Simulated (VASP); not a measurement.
# MgSe (b) (F-43m) in VASP: a series of runs

MgSe (b) is run at these levels: PBEsol; tasks: single point.

Program: VASP 6.6.1. These are calculated values, not measurements. Logs are shortened: lines on timing, memory, paths and dates and some standing lists are left out, and cuts for length are marked.

## (1) The cell of the first run

The structure is cubic, space group F-43m (No. 216). The conventional cell has a = 5.938 Å, b = 5.938 Å, c = 5.938 Å, α = 90.00°, β = 90.00°, γ = 90.00°. Within 3.4 Å of Mg (site symmetry -43m) lie 4 Se at 2.57 Å. Se (site symmetry -43m) has 4 Mg at 2.57 Å within 3.4 Å.

## (2) Single point, PBEsol

File INCAR:

```
ALGO = Normal ; EDIFF = 1E-6
ENCUT = 600 ; GGA = PS
GGA_COMPAT = F ; ISIF = 2
ISMEAR = 0 ; LASPH = T
LCHARG = T ; LELF = T
LREAL = F ; LVHAR = T
LWAVE = F ; NBANDS = 11
NELM = 120 ; PREC = Accurate
SIGMA = 0.1
```

File KPOINTS:

```
k-points
0
Gamma
  6 6 6
```

File POSCAR:

```
MgSe
1.0
    0.0000000000      2.9689276900      2.9689276900
    2.9689276900      0.0000000000      2.9689276900
    2.9689276900      2.9689276900      0.0000000000
Mg Se
1 1
Direct
    0.0000000000      0.0000000000      0.0000000000
    0.2500000000      0.2500000000      0.2500000000
```

Potentials or basis: VASP PAW PBE potentials, release 64 (Mg, Se).

Launch:

```
cat potpaw_PBE.64/Mg/POTCAR potpaw_PBE.64/Se/POTCAR > POTCAR
mpirun -np 1 vasp_std > vasp.out
```

OUTCAR:

```text
EDIFF = 1E-6
   ENCUT = 600
   GGA = PS
   ISIF = 2
   ISMEAR = 0
   LASPH = T
   LREAL = F
   NELM = 120
   PREC = Accurate

 ion  position               nearest neighbor table
   1  0.000  0.000  0.000-   2 2.57   2 2.57   2 2.57   2 2.57
   2  0.250  0.250  0.250-   1 2.57   1 2.57   1 2.57   1 2.57

  LATTYP: Found a face centered cubic cell.
 ALAT       =     5.9378553800

  Lattice vectors:

 A1 = (   0.0000000000,   2.9689276900,   2.9689276900)
 A2 = (   2.9689276900,   0.0000000000,   2.9689276900)
 A3 = (   2.9689276900,   2.9689276900,   0.0000000000)

Analysis of symmetry for initial positions (statically):
=====================================================================
 Subroutine PRICEL returns:
 Original cell was already a primitive cell.

 Routine SETGRP: Setting up the symmetry group for a
 face centered cubic supercell.

 Subroutine GETGRP returns: Found 24 space group operations
 (whereof 24 operations were pure point group operations)
 out of a pool of 48 trial point group operations.

The static configuration has the point symmetry T_d .

Analysis of symmetry for dynamics (positions and initial velocities):
=====================================================================
 Subroutine PRICEL returns:
 Original cell was already a primitive cell.

 Routine SETGRP: Setting up the symmetry group for a
 face centered cubic supercell.

 Subroutine GETGRP returns: Found 24 space group operations
 (whereof 24 operations were pure point group operations)
 out of a pool of 48 trial point group operations.

The dynamic configuration has the point symmetry T_d .

 Subroutine INISYM returns: Found 24 space group operations
 (whereof 24 operations are pure point group operations),
 and found     1 'primitive' translations

----------------------------------------------------------------------------------------

                                     Primitive cell

  volume of cell :      52.3394

  direct lattice vectors                    reciprocal lattice vectors
     0.000000000  2.968927690  2.968927690    -0.168410973  0.168410973  0.168410973
     2.968927690  0.000000000  2.968927690     0.168410973 -0.168410973  0.168410973
     2.968927690  2.968927690  0.000000000     0.168410973  0.168410973 -0.168410973

  length of vectors
     4.198697805  4.198697805  4.198697805     0.291696361  0.291696361  0.291696361

  position of ions in fractional coordinates (direct lattice)
     0.000000000  0.000000000  0.000000000
     0.250000000  0.250000000  0.250000000

  ion indices of the primitive-cell ions
   primitive index   ion index
                 1           1
                 2           2

----------------------------------------------------------------------------------------

 KPOINTS: k-points

Automatic generation of k-mesh.
 Grid dimensions read from file:
 generate k-points for:    6    6    6

 Generating k-lattice:

  Cartesian coordinates                     Fractional coordinates (reciprocal lattice)
    -0.028068495  0.028068495  0.028068495     0.166666667  0.000000000  0.000000000
     0.028068495 -0.028068495  0.028068495     0.000000000  0.166666667  0.000000000
     0.028068495  0.028068495 -0.028068495     0.000000000  0.000000000  0.166666667

  Length of vectors
     0.048616060  0.048616060  0.048616060

  Shift w.r.t. Gamma in fractional coordinates (k-lattice)
     0.000000000  0.000000000  0.000000000

 Subroutine IBZKPT returns following result:
 ===========================================

 Found     16 irreducible k-points:

 Following reciprocal coordinates:
            Coordinates               Weight
  0.000000  0.000000  0.000000      1.000000
  0.166667  0.000000  0.000000      8.000000
  0.333333  0.000000  0.000000      8.000000
  0.500000  0.000000  0.000000      4.000000
  0.166667  0.166667  0.000000      6.000000
  0.333333  0.166667  0.000000     24.000000
[... 8 lines left out ...]
 -0.333333  0.333333  0.166667     24.000000
 -0.333333  0.500000  0.166667     12.000000
   k-points           NKPTS =     16   k-points in BZ     NKDIM =     16   number of bands    NBANDS=     11
   number of dos      NEDOS =    301   number of ions     NIONS =      2
   total plane-waves  NPLWV =  46656
   dimension x,y,z NGX =    36 NGY =   36 NGZ =   36
   dimension x,y,z NGXF=    72 NGYF=   72 NGZF=   72
   ions per type =               1   1
   NGX,Y,Z   is equivalent  to a cutoff of  14.25, 14.25, 14.25 a.u.
   NGXF,Y,Z  is equivalent  to a cutoff of  28.51, 28.51, 28.51 a.u.
 SYSTEM =  unknown system
   PREC   = accura    normal or accurate (medium, high low for compatibility)
   ISTART =      0    job   : 0-new  1-cont  2-samecut
   ICHARG =      2    charge: 1-file 2-atom 10-const
   ISPIN  =      1    spin polarized calculation?
   LNONCOLLINEAR =      F non collinear calculations
   LSORBIT =      F    spin-orbit coupling
   LASPH  =      T    aspherical Exc in radial PAW
   ENCUT  =  600.0 eV  44.10 Ry    6.64 a.u.   8.39  8.39  8.39*2*pi/ulx,y,z
   NELM   =    120;   NELMIN=  2; NELMDL= -5     # of ELM steps
   EDIFF  = 0.1E-05   stopping-criterion for ELM
   LREAL  =      F    real-space projection
   EDIFFG = 0.1E-04   stopping-criterion for IOM
   NSW    =      0    number of steps for IOM
   IBRION =     -1    ionic relax: 0-MD 1-quasi-New 2-CG
   NFREE  =      0    steps in history (QN), initial steepest desc. (CG)
   ISIF   =      2    stress and relaxation
   ISYM   =      2    0-nonsym 1-usesym 2-fastsym
   POTIM  = 0.5000    time-step for ionic-motion
   TEBEG  =    0.0;   TEEND  =   0.0 temperature during run
   PSTRESS=    0.0 pullay stress
   NELECT =       8.0000    total number of electrons
   NUPDOWN=      -1.0000    fix difference up-down
   EMIN   =  10.00;   EMAX   =-10.00  energy-range for DOS
   EFERMI =   0.00;   METHOD = LEGACY
   ISMEAR =     0;   SIGMA  =   0.10  broadening in eV -4-tet -1-fermi 0-gaus
   EFERMI_NEDOS =   21; number of points for ismear=-14 and -15
   IALGO  =     38    algorithm
   IMIX   =      4    mixing-type and parameters
     AMIX     =   0.40;   BMIX     =  1.00
     AMIX_MAG =   1.60;   BMIX_MAG =  1.00
  volume/ion in A,a.u.               =      26.17       176.60
  Fermi-wavevector in a.u.,A,eV,Ry     =   0.875310  1.654096 10.424342  0.766168
  Thomas-Fermi vector in A             =   1.994963
   LORBIT       =      0    0 simple, 1 ext, 2 COOP (PROOUT), +10 PAW based schemes
   GGA     = PS    functional components
   LHFCALC =     F    Hartree Fock is set to
   AEXX    =    0.0000 exact exchange contribution
   IVDW    =     0    specifies the selected vdW correction
   LEPSILON=     F    determine dielectric tensor
   LRPA    =     F    only Hartree local field effects (RPA)
 non-spin polarized calculation
 Gauss-broadening in eV      SIGMA  =   0.10
  energy-cutoff  :      600.00
  volume of cell :       52.34
 maximum number of plane-waves:      1807
 NGX is ok and might be reduce to    36
   NGX = 17   NGY = 17   NGZ = 17

 number of electron       8.0000000 magnetization

 Free energy of the ion-electron system (eV)
  ---------------------------------------------------
  ext. energy  EPLUGINS =         0.00000000
  ---------------------------------------------------
  free energy    TOTEN  =        -8.00494027 eV

  energy without entropy =       -8.00494027  energy(sigma->0) =       -8.00494027

 E-fermi :   1.0527     XC(G=0):  -8.3709

 val. band max:        0.6081708950   @ k =   0.0000   0.0000   0.0000
 cond. band min:       3.1280246164   @ k =   0.0000   0.0000   0.0000
 fundamental gap:      2.5198537214
 Fermi energy:         1.0527429666

 k-point     1 :       0.0000    0.0000    0.0000
  band No.  band energies     occupation
      1     -11.0303      2.00000
      2       0.6082      2.00000
      3       0.6082      2.00000
      4       0.6082      2.00000
      5       3.1280      0.00000
      6       7.6755      0.00000
      7       7.6755      0.00000
      8       7.6755      0.00000
      9      10.8653      0.00000
     10      10.8653      0.00000
     11      12.1749      0.00000

 k-point     2 :       0.1667    0.0000    0.0000
  band No.  band energies     occupation
      1     -10.9023      2.00000
      2      -0.6025      2.00000
      3       0.5054      2.00000
      4       0.5054      2.00000
      5       4.2325      0.00000
      6       7.4758      0.00000
      7       7.9308      0.00000
      8       7.9308      0.00000
      9      10.1457      0.00000
     10      10.1457      0.00000
     11      11.8348      0.00000

 k-point     3 :       0.3333    0.0000    0.0000
  band No.  band energies     occupation
      1     -10.6204      2.00000
      2      -2.0657      2.00000
      3       0.3212      2.00000
      4       0.3212      2.00000
      5       4.8063      0.00000
      6       7.7285      0.00000
      7       7.7285      0.00000
      8       8.1970      0.00000
      9      11.0124      0.00000
     10      11.0124      0.00000
     11      11.2125      0.00000

 k-point     4 :       0.5000    0.0000    0.0000
  band No.  band energies     occupation
      1     -10.4629      2.00000
      2      -2.6527      2.00000
      3       0.2379      2.00000
      4       0.2379      2.00000
      5       4.7510      0.00000
      6       7.4692      0.00000
      7       7.4692      0.00000
      8       8.6344      0.00000
      9      12.0692      0.00000
     10      13.3843      0.00000
     11      13.3843      0.00000

 k-point     5 :       0.1667    0.1667    0.0000
  band No.  band energies     occupation
      1     -10.8599      2.00000
      2      -0.5926      2.00000
      3       0.2716      2.00000
      4       0.2716      2.00000
      5       4.6497      0.00000
      6       6.7585      0.00000
      7       8.4441      0.00000
      8       8.4441      0.00000
      9       8.6769      0.00000
     10      11.3140      0.00000
     11      13.7827      0.00000
[... 99 lines left out ...]
 k-point    13 :       0.5000    0.5000    0.0000
  band No.  band energies     occupation
      1     -10.2781      2.00000
      2      -2.3678      2.00000
      3      -0.5182      2.00000
      4      -0.5182      2.00000
      5       3.8923      0.00000
      6       5.4257      0.00000
      7      11.2413      0.00000
      8      11.8078      0.00000
      9      11.8078      0.00000
     10      14.1950      0.00000
     11      14.1951      0.00000

 k-point    14 :       0.5000    0.3333    0.1667
  band No.  band energies     occupation
      1     -10.4284      2.00000
      2      -2.0012      2.00000
      3      -0.8128      2.00000
      4      -0.1609      2.00000
      5       5.6946      0.00000
      6       6.8111      0.00000
      7       7.3417      0.00000
      8       9.7075      0.00000
      9      10.4888      0.00000
     10      12.8343      0.00000
     11      14.2826      0.00000

 k-point    15 :      -0.3333    0.3333    0.1667
  band No.  band energies     occupation
      1     -10.3218      2.00000
      2      -2.1018      2.00000
      3      -1.1739      2.00000
      4      -0.3745      2.00000
      5       5.8272      0.00000
      6       6.7834      0.00000
      7       8.3793      0.00000
      8       9.1855      0.00000
      9      10.6318      0.00000
     10      12.6432      0.00000
     11      14.2231      0.00000

 k-point    16 :      -0.3333    0.5000    0.1667
  band No.  band energies     occupation
      1     -10.2735      2.00000
      2      -2.0775      2.00000
      3      -1.0553      2.00000
      4      -0.7544      2.00000
      5       5.0480      0.00000
      6       6.6808      0.00000
      7       8.9882      0.00000
      8       9.4097      0.00000
      9      11.9855      0.00000
     10      13.4677      0.00000
     11      14.1234      0.00000

------------------------ aborting loop because EDIFF is reached ----------------------------------------

  FORCE on cell =-STRESS in cart. coord.  units (eV):
  Direction    XX          YY          ZZ          XY          YZ          ZX
  --------------------------------------------------------------------------------------
  -------------------------------------------------------------------------------------
  Total       -0.0050831     -0.0050831     -0.0050831      0.0000000     -0.0000000     -0.0000000
  in kB       -0.1556004     -0.1556004     -0.1556004      0.0000000     -0.0000000     -0.0000000
  external PRESSURE =      -0.1556004 kB  Pullay stress =       0.0000000 kB

 VOLUME and BASIS-vectors are now :
 -----------------------------------------------------------------------------
  energy-cutoff  :      600.00
  volume of cell :       52.34
      direct lattice vectors                 reciprocal lattice vectors
     0.000000000  2.968927690  2.968927690    -0.168410973  0.168410973  0.168410973
     2.968927690  0.000000000  2.968927690     0.168410973 -0.168410973  0.168410973
     2.968927690  2.968927690  0.000000000     0.168410973  0.168410973 -0.168410973

 POSITION                                       TOTAL-FORCE (eV/Angst)
 -----------------------------------------------------------------------------------
      0.00000      0.00000      0.00000         0.000000      0.000000      0.000000
      1.48446      1.48446      1.48446        -0.000000     -0.000000     -0.000000
 -----------------------------------------------------------------------------------
    total drift:                                0.000000      0.000000      0.000000

  FREE ENERGIE OF THE ION-ELECTRON SYSTEM (eV)
  ---------------------------------------------------
  free  energy   TOTEN  =        -8.0049402669 eV

  energy  without entropy=       -8.0049402669  energy(sigma->0) =       -8.00494027
```

Wall time 7.3 s (1 thread of Intel Xeon 6975P-C (Granite Rapids), shared host); peak memory 0.2 GiB.

What came out:

```
Free energy            : -8.0049 eV
Pressure               : 0.0 GPa
Band gap on the k mesh : 2.52 eV, direct
```

Caveat: the PAW data sets were made with another functional, which shifts forces and pressure a little.

## (3) Single point, PBEsol

File INCAR:

```
  ALGO = Normal
  EDIFF = 1E-6
  ENCUT = 600
  GGA = PS
  GGA_COMPAT = F
  ISIF = 2
  ISMEAR = 0
  LASPH = T
  LCHARG = F
  LREAL = F
  LWAVE = F
  NBANDS = 11
  NELM = 120
  PREC = Accurate
  SIGMA = 0.02
```

File KPOINTS:

```
k-points
0
Gamma
  8 8 8
```

POSCAR is that of step 2.

Potentials or basis: VASP PAW PBE potentials, release 64 (Mg, Se).

Launch:

```
cat potpaw_PBE.64/Mg/POTCAR potpaw_PBE.64/Se/POTCAR > POTCAR
mpirun -np 1 vasp_std > vasp.out
```

Wall time 9.8 s (1 thread of Intel Xeon 6975P-C (Granite Rapids), shared host); peak memory 0.21 GiB.

The run converged. Its results:

| Quantity | Value |
| --- | --- |
| Free energy | -8.0060 eV |
| Pressure | 0.0 GPa |
| Band gap on the k mesh | 2.52 eV, direct |

Levels at points of the mesh, in eV from the valence-band top:
| k point | band 1 | band 2 | band 3 | band 4 | band 5 | band 6 | band 7 | band 8 | band 9 |
| --- | --- | --- | --- | --- | --- | --- | --- | --- | --- |
| (0.00, 0.00, 0.00) | -11.64 | 0.00 | 0.00 | 0.00 | 2.52 | 7.07 | 7.07 | 7.07 | 10.26 |
| (0.50, 0.00, 0.00) | -11.07 | -3.26 | -0.37 | -0.37 | 4.14 | 6.86 | 6.86 | 8.03 | 11.46 |
| (0.50, 0.50, 0.00) | -10.89 | -2.98 | -1.13 | -1.13 | 3.28 | 4.82 | 10.63 | 11.20 | 11.20 |

Caveat: the PAW data sets were made with another functional, which shifts forces and pressure a little. A hybrid or GW would open this gap; PBEsol tends to underestimate it.

(Continued in part 2 of 2.)
